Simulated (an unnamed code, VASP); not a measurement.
One calculation of Al2InAs3, two programs

```xyz
6
Lattice="0.0000 2.9330 -2.9330 -5.8796 0.0000 0.0000 2.9398 2.9337 5.8667" Properties=species:S:1:pos:R:3 pbc="T T T"
In   -4.4058    1.4665   -1.4665
Al   -1.4694    1.4872    1.4872
Al    1.4704    4.3795    1.4465
As    0.0802    2.8577    2.8577
As   -0.1653    0.0000    0.0000
As   -2.8596    3.0091    0.0760
```

Alike in both runs: functional PBE; k mesh 10 × 10 × 10; occupations gaussian, width 0.1 eV; no spin polarisation.

The unnamed code relaxed the structure, and its values are those at the end. VASP's run is a single point on that final structure, the one shown.

```csv
,VASP,unnamed code
version,VASP 6.6.1,unnamed code
potentials or method,"VASP PAW PBE potentials, release 64 (In_d, Al, As)","scalar-relativistic, plane waves, PAW"
plane-wave cutoff (eV),520,420
valence electrons in the cell,34,64
```

|  | VASP | unnamed code | unnamed code less VASP |
| --- | --- | --- | --- |
| gap on the k mesh at the Fermi level (eV) | 0.88 | 0.88 | -0.003 |
| least direct gap on the mesh (eV) | 0.88 | 0.88 | -0.003 |
| pressure (GPa) | 0.1 | 0.0 | -0.11 |

VASP's potentials hold 34 valence electrons a cell and the unnamed code's 64, so a difference there can come from the potentials and not from the codes.

Cost of the runs:

- unnamed code: 214 s of wall time on 1 thread of an Intel Xeon 6975P-C (Granite Rapids), started by `dft run input.yaml --threads 1 --pin off --max-ram 2560MiB --backend cpu --events-out ev --progress --plain --runs-dir out`.

Each run was timed once on a shared host, so it is rough. The unnamed code's time covers its whole relaxation, of 5 steps. The unnamed code was a development build.
